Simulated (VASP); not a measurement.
# GaO2 in VASP: relaxation of cell and atoms with PBE

Aim: the relaxation of cell and atoms of GaO2 with PBE.

Program: VASP 6.6.1. These are calculated values, not measurements. Logs are shortened: lines on timing, memory, paths and dates and some standing lists are left out, and cuts for length are marked.

### 1 The cell of the first run

The typed cell holds 6 atoms: a = 4.170 Å, b = 4.171 Å, c = 2.816 Å, α = 90.00°, β = 90.00°, γ = 90.00°.

### 2 Relaxation of cell and atoms, PBE, collinear spin, ferromagnetic start

Input file INCAR:

```
PREC = Accurate
ENCUT = 600
EDIFF = 1E-7
ISMEAR = 0
SIGMA = 0.1
LREAL = False
LASPH = True
NELM = 150
ALGO = Normal
ISIF = 3
LWAVE = False
LCHARG = False
ISPIN = 2
MAGMOM = 0 0 0.45 0.45 0.45 0.45
LORBIT = 11
GGA = PE
IBRION = 2
NSW = 80
EDIFFG = -0.05
KPAR = 4
```

Input file KPOINTS:

```
Automatic mesh
0
Gamma
  6 6 8
```

Input file POSCAR:

```
GaO2
1.0
    4.1701950153      0.0000000000      0.0000000000
    0.0000000000      4.1706027647      0.0000000000
    0.0000000000      0.0000000000      2.8155172352
Ga O
2 4
Direct
    0.0000000000      0.0000000000      0.5000000000
    0.5000000000      0.5000000000      0.0000000000
    0.2989318649      0.2989729264      0.5000000000
    0.7010681351      0.7010270736      0.5000000000
    0.2010681351      0.7989729264      0.0000000000
    0.7989318649      0.2010270736      0.0000000000
```

Potentials or basis: VASP PAW PBE potentials, release 64 (Ga_d, O).

Command:

```bash
$ cat potpaw_PBE.64/Ga_d/POTCAR potpaw_PBE.64/O/POTCAR > POTCAR
$ mpirun -np 4 vasp_std > vasp.out
```

OUTCAR:

```text
PREC = Accurate
   ENCUT = 600
   EDIFF = 1E-7
   ISMEAR = 0
   LREAL = False
   LASPH = True
   NELM = 150
   ISIF = 3
   ISPIN = 2
   LORBIT = 11
   GGA = PE
   IBRION = 2
   NSW = 80
   EDIFFG = -0.05

 ion  position               nearest neighbor table
   1  0.000  0.000  0.500-   3 1.76   4 1.76   5 1.84   6 1.84   5 1.84   6 1.84
   2  0.500  0.500  0.000-   5 1.76   6 1.76   3 1.84   4 1.84   3 1.84   4 1.84
   3  0.299  0.299  0.500-   1 1.76   2 1.84   2 1.84
   4  0.701  0.701  0.500-   1 1.76   2 1.84   2 1.84
   5  0.201  0.799  0.000-   2 1.76   1 1.84   1 1.84
   6  0.799  0.201  0.000-   2 1.76   1 1.84   1 1.84

  LATTYP: Found a simple orthorhombic cell.
 ALAT       =     2.8155172352
 B/A-ratio  =     1.4811470387
 C/A-ratio  =     1.4812918609

  Lattice vectors:

 A1 = (   0.0000000000,   0.0000000000,   2.8155172352)
 A2 = (   4.1701950153,   0.0000000000,   0.0000000000)
 A3 = (   0.0000000000,   4.1706027647,   0.0000000000)

Analysis of symmetry for initial positions (statically):
=====================================================================
 Subroutine PRICEL returns:
 Original cell was already a primitive cell.

 Routine SETGRP: Setting up the symmetry group for a
 simple orthorhombic supercell.

 Subroutine GETGRP returns: Found  8 space group operations
 (whereof  4 operations were pure point group operations)
 out of a pool of  8 trial point group operations.

The static configuration has the point symmetry C_2h.
 The point group associated with its full space group is D_2h.

Analysis of symmetry for dynamics (positions and initial velocities):
=====================================================================
 Subroutine PRICEL returns:
 Original cell was already a primitive cell.

 Routine SETGRP: Setting up the symmetry group for a
 simple orthorhombic supercell.

 Subroutine GETGRP returns: Found  8 space group operations
 (whereof  4 operations were pure point group operations)
 out of a pool of  8 trial point group operations.

The dynamic configuration has the point symmetry C_2h.
 The point group associated with its full space group is D_2h.

Analysis of structural, dynamic, and magnetic symmetry:
=====================================================================
 Subroutine PRICEL returns:
 Original cell was already a primitive cell.

 Routine SETGRP: Setting up the symmetry group for a
 simple orthorhombic supercell.

 Subroutine GETGRP returns: Found  8 space group operations
 (whereof  4 operations were pure point group operations)
 out of a pool of  8 trial point group operations.

The overall configuration has the point symmetry C_2h.
 The point group associated with its full space group is D_2h.

 Subroutine INISYM returns: Found  8 space group operations
 (whereof  4 operations are pure point group operations),
 and found     1 'primitive' translations

----------------------------------------------------------------------------------------

                                     Primitive cell

  volume of cell :      48.9681

  direct lattice vectors                    reciprocal lattice vectors
     4.170195015  0.000000000  0.000000000     0.239796939  0.000000000  0.000000000
     0.000000000  4.170602765  0.000000000     0.000000000  0.239773495  0.000000000
     0.000000000  0.000000000  2.815517235     0.000000000  0.000000000  0.355174526

  length of vectors
     4.170195015  4.170602765  2.815517235     0.239796939  0.239773495  0.355174526

  position of ions in fractional coordinates (direct lattice)
     0.000000000  0.000000000  0.500000000
     0.500000000  0.500000000  0.000000000
     0.298931865  0.298972926  0.500000000
     0.701068135  0.701027074  0.500000000
     0.201068135  0.798972926  0.000000000
     0.798931865  0.201027074  0.000000000

  ion indices of the primitive-cell ions
   primitive index   ion index
                 1           1
                 2           2
                 3           3
                 4           4
                 5           5
                 6           6

[... 23 lines left out ...]

 Found     80 irreducible k-points:

 Following reciprocal coordinates:
            Coordinates               Weight
  0.000000  0.000000  0.000000      1.000000
  0.166667  0.000000  0.000000      2.000000
  0.333333  0.000000  0.000000      2.000000
  0.500000  0.000000  0.000000      1.000000
  0.000000  0.166667  0.000000      2.000000
  0.166667  0.166667  0.000000      4.000000
[... 16 lines left out ...]
  0.333333  0.166667  0.125000      8.000000
  0.500000  0.166667  0.125000      4.000000
 [... further k-points ...]
   k-points           NKPTS =     80   k-points in BZ     NKDIM =     80   number of bands    NBANDS=     31
   number of dos      NEDOS =    301   number of ions     NIONS =      6
   total plane-waves  NPLWV =  31104
   dimension x,y,z NGX =    36 NGY =   36 NGZ =   24
   dimension x,y,z NGXF=    72 NGYF=   72 NGZF=   48
   ions per type =               2   4
   NGX,Y,Z   is equivalent  to a cutoff of  14.35, 14.35, 14.17 a.u.
   NGXF,Y,Z  is equivalent  to a cutoff of  28.70, 28.70, 28.34 a.u.
 SYSTEM =  unknown system
   PREC   = accura    normal or accurate (medium, high low for compatibility)
   ISTART =      0    job   : 0-new  1-cont  2-samecut
   ICHARG =      2    charge: 1-file 2-atom 10-const
   ISPIN  =      2    spin polarized calculation?
   LNONCOLLINEAR =      F non collinear calculations
   LSORBIT =      F    spin-orbit coupling
   LASPH  =      T    aspherical Exc in radial PAW
   ENCUT  =  600.0 eV  44.10 Ry    6.64 a.u.   8.33  8.33  5.62*2*pi/ulx,y,z
   NELM   =    150;   NELMIN=  2; NELMDL= -5     # of ELM steps
   EDIFF  = 0.1E-06   stopping-criterion for ELM
   LREAL  =      F    real-space projection
   EDIFFG = -.5E-01   stopping-criterion for IOM
   NSW    =     80    number of steps for IOM
   IBRION =      2    ionic relax: 0-MD 1-quasi-New 2-CG
   NFREE  =      1    steps in history (QN), initial steepest desc. (CG)
   ISIF   =      3    stress and relaxation
   ISYM   =      2    0-nonsym 1-usesym 2-fastsym
   POTIM  = 0.5000    time-step for ionic-motion
   TEBEG  =    0.0;   TEEND  =   0.0 temperature during run
   PSTRESS=    0.0 pullay stress
   NELECT =      50.0000    total number of electrons
   NUPDOWN=      -1.0000    fix difference up-down
   EMIN   =  10.00;   EMAX   =-10.00  energy-range for DOS
   EFERMI =   0.00;   METHOD = LEGACY
   ISMEAR =     0;   SIGMA  =   0.10  broadening in eV -4-tet -1-fermi 0-gaus
   EFERMI_NEDOS =   21; number of points for ismear=-14 and -15
   IALGO  =     38    algorithm
   IMIX   =      4    mixing-type and parameters
     AMIX     =   0.40;   BMIX     =  1.00
     AMIX_MAG =   1.60;   BMIX_MAG =  1.00
  volume/ion in A,a.u.               =       8.16        55.08
  Fermi-wavevector in a.u.,A,eV,Ry     =   1.648518  3.115247 36.975352  2.717612
  Thomas-Fermi vector in A             =   2.737794
   LORBIT       =     11    0 simple, 1 ext, 2 COOP (PROOUT), +10 PAW based schemes
   GGA     = PE    functional components
   LHFCALC =     F    Hartree Fock is set to
   AEXX    =    0.0000 exact exchange contribution
   IVDW    =     0    specifies the selected vdW correction
   LEPSILON=     F    determine dielectric tensor
   LRPA    =     F    only Hartree local field effects (RPA)
 conjugate gradient relaxation of ions
 spin polarized calculation
 Gauss-broadening in eV      SIGMA  =   0.10
  energy-cutoff  :      600.00
  volume of cell :       48.97
 maximum number of plane-waves:      1656
 NGX is ok and might be reduce to    36
   NGX = 17   NGY = 17   NGZ = 11

--------------------------------------- Ionic step        1  -------------------------------------------

 number of electron      49.9999986 magnetization       1.9806732

 Free energy of the ion-electron system (eV)
  ---------------------------------------------------
  ext. energy  EPLUGINS =         0.00000000
  ---------------------------------------------------
  free energy    TOTEN  =       -29.16631143 eV

  energy without entropy =      -29.14927946  energy(sigma->0) =      -29.15779544

------------------------ aborting loop because EDIFF is reached ----------------------------------------

  FORCE on cell =-STRESS in cart. coord.  units (eV):
  Direction    XX          YY          ZZ          XY          YZ          ZX
  --------------------------------------------------------------------------------------
  -------------------------------------------------------------------------------------
  Total       24.9646403     24.9687225     25.6779634     -0.0000000      0.0000000      0.0000000
  in kB      816.8127614    816.9463230    840.1518276     -0.0000000      0.0000000      0.0000000
  external PRESSURE =     824.6369707 kB  Pullay stress =       0.0000000 kB
[... 27 lines left out ...]
--------------------------------------- Ionic step        2  -------------------------------------------

 number of electron      49.9999967 magnetization       2.0000043

 E-fermi :   0.5968     XC(G=0):  -9.8265

 val. band max:        0.5938685074   @ k =   0.1667   0.1667   0.3750
 cond. band min:       0.6072672220   @ k =   0.5000   0.3333   0.5000
 fundamental gap:      0.0133987147
 Fermi energy:         0.5967761017

 spin component 1

 k-point     1 :       0.0000    0.0000    0.0000
  band No.  band energies     occupation
      1     -17.0126      1.00000
      2     -16.1026      1.00000
      3     -15.9428      1.00000
      4     -15.9426      1.00000
      5     -12.7152      1.00000
      6     -12.6534      1.00000
[... 1866 lines left out ...]
--------------------------------------- Ionic step        8  -------------------------------------------

 number of electron      50.0000022 magnetization       2.0000001

 Free energy of the ion-electron system (eV)
  ---------------------------------------------------
  ext. energy  EPLUGINS =         0.00000000
  ---------------------------------------------------
  free energy    TOTEN  =       -32.44175962 eV

  energy without entropy =      -32.42199092  energy(sigma->0) =      -32.43187527

 E-fermi :   2.5072     XC(G=0): -11.1616

 val. band max:        2.5071034050   @ k =   0.5000   0.5000   0.1250
 cond. band min:       2.5102024976   @ k =   0.1667   0.1667   0.1250
 fundamental gap:      0.0030990927
 Fermi energy:         2.5071752066

 spin component 1

 k-point     1 :       0.0000    0.0000    0.0000
  band No.  band energies     occupation
      1     -16.3574      1.00000
      2     -14.7507      1.00000
      3     -14.4980      1.00000
      4     -14.4976      1.00000
      5     -10.2100      1.00000
      6      -9.9939      1.00000
[... 1660 lines left out ...]
  FREE ENERGIE OF THE ION-ELECTRON SYSTEM (eV)
  ---------------------------------------------------
  free  energy   TOTEN  =       -32.4417596241 eV

  energy  without entropy=      -32.4219909171  energy(sigma->0) =      -32.43187527

 reached required accuracy - stopping structural energy minimisation

 total charge

# of ion       s       p       d       tot
------------------------------------------
    1        0.652   0.707  10.238  11.597
    2        0.652   0.707  10.238  11.597
    3        1.578   3.367   0.000   4.945
    4        1.578   3.367   0.000   4.945
    5        1.578   3.367   0.000   4.945
    6        1.578   3.367   0.000   4.945
--------------------------------------------------
tot          7.618  14.881  20.475  42.974

 magnetization (x)

# of ion       s       p       d       tot
------------------------------------------
    1       -0.016  -0.020   0.009  -0.027
    2       -0.016  -0.020   0.009  -0.027
    3        0.005   0.422   0.000   0.427
    4        0.005   0.422   0.000   0.427
    5        0.005   0.422   0.000   0.427
    6        0.005   0.422   0.000   0.427
--------------------------------------------------
tot         -0.010   1.648   0.017   1.655
```

Run time: 8.9 min. Hardware: 4 MPI ranks of Oxide Virtual Turin-like, shared host; peak memory 0.32 GiB.

What came out:

* Free energy: -32.4418 eV
* Relaxed volume: 10.92 Å³/atom
* Relaxed cell: a = 4.627 Å, b = 4.628 Å, c = 3.059 Å, α = 90.00°, β = 90.00°, γ = 90.00°
* Space group after relaxing (to 0.1 Å): P4_2/mnm (No. 136)
* Energy gained by relaxing: 545.9 meV/atom
* Ionic steps: 8
* Pressure after relaxing: -0.6 GPa
* Band gap on the k mesh: zero (filled and empty bands overlap)
* Net moment: 2.00 μB per cell
* Site moments: Ga -0.03; O +0.43 μB
* Valence electrons inside the program's atomic spheres: Ga 11.60; O 4.95

Stress tensor (GPa, compression positive):
```
-0.56  0.00  0.00
 0.00 -0.56  0.00
 0.00  0.00 -0.67
```

Step by step:
```
step  energy change (eV)  largest force (eV/Å)  pressure (GPa)  volume (Å³)
   1              0.0000                0.4820           82.46        48.97
   2             -1.1858                0.2566          -27.08        85.18
   3             -3.2578                0.1422           -1.39        65.60
   4             -3.2599                0.1418           -0.38        65.20
   5             -3.2598                0.1415            0.52        64.85
   6             -3.2718                0.0499            0.68        64.87
   7             -3.2748                0.0239            0.93        64.89
   8             -3.2754                0.0003           -0.60        65.51
```

Final structure:
```xyz
6
Lattice="4.6271 0.0000 0.0000 0.0000 4.6277 0.0000 0.0000 0.0000 3.0595" Properties=species:S:1:pos:R:3 pbc="T T T"
Ga    0.0000    4.6277    1.5297
Ga    2.3136    2.3139    0.0000
O     1.4009    1.4014    1.5297
O     3.2262    3.2264    1.5297
O     0.9126    3.7152    3.0595
O     3.7145    0.9125    0.0000
```

Levels at points of the mesh, in eV from the Fermi level:
Spin up:
```csv
k point,band 23,band 24,band 25,band 26,band 27,band 28,band 29,band 30
"(0.00, 0.00, 0.00)",-0.82,-0.77,-0.77,-0.49,3.22,7.89,8.50,8.50
"(0.50, 0.00, 0.00)",-0.75,-0.75,-0.70,-0.70,6.03,6.03,9.15,9.15
"(0.00, 0.50, 0.00)",-0.75,-0.75,-0.70,-0.70,6.03,6.03,9.15,9.15
"(0.50, 0.50, 0.00)",-1.41,-1.41,-0.90,-0.90,6.49,6.49,9.27,9.27
"(0.00, 0.00, 0.50)",-2.04,-2.04,-1.64,-1.64,7.64,7.64,11.52,11.52
"(0.50, 0.00, 0.50)",-1.35,-1.35,-0.52,-0.52,7.78,7.78,9.97,9.97
"(0.00, 0.50, 0.50)",-1.35,-1.35,-0.52,-0.52,7.78,7.78,9.97,9.97
"(0.50, 0.50, 0.50)",-1.28,-1.28,-1.03,-1.03,6.39,6.39,10.80,10.80
```
Spin down:
```tsv
k point	band 20	band 21	band 22	band 23	band 24	band 25	band 26	band 27	band 28	band 29
(0.00, 0.00, 0.00)	-0.99	-0.69	-0.39	-0.39	0.39	0.39	1.04	3.48	8.05	8.61
(0.50, 0.00, 0.00)	-1.88	-1.09	-1.09	-0.27	-0.27	0.46	0.46	6.38	6.38	9.32
(0.00, 0.50, 0.00)	-1.88	-1.09	-1.09	-0.27	-0.27	0.46	0.46	6.38	6.38	9.32
(0.50, 0.50, 0.00)	-1.74	-0.92	-0.92	-0.47	-0.47	-0.02	-0.02	6.76	6.76	9.69
(0.00, 0.00, 0.50)	-2.73	-1.63	-1.63	-0.75	-0.75	-0.29	-0.29	7.88	7.88	11.74
(0.50, 0.00, 0.50)	-3.09	-0.88	-0.88	-0.06	-0.06	0.17	0.17	8.02	8.02	10.14
(0.00, 0.50, 0.50)	-3.09	-0.88	-0.88	-0.06	-0.06	0.17	0.17	8.02	8.02	10.14
(0.50, 0.50, 0.50)	-1.55	-1.28	-1.28	0.11	0.11	0.15	0.15	6.55	6.55	10.99
```

Caveat: the volume moved by over 15 % at a fixed basis, so the end points are rough.
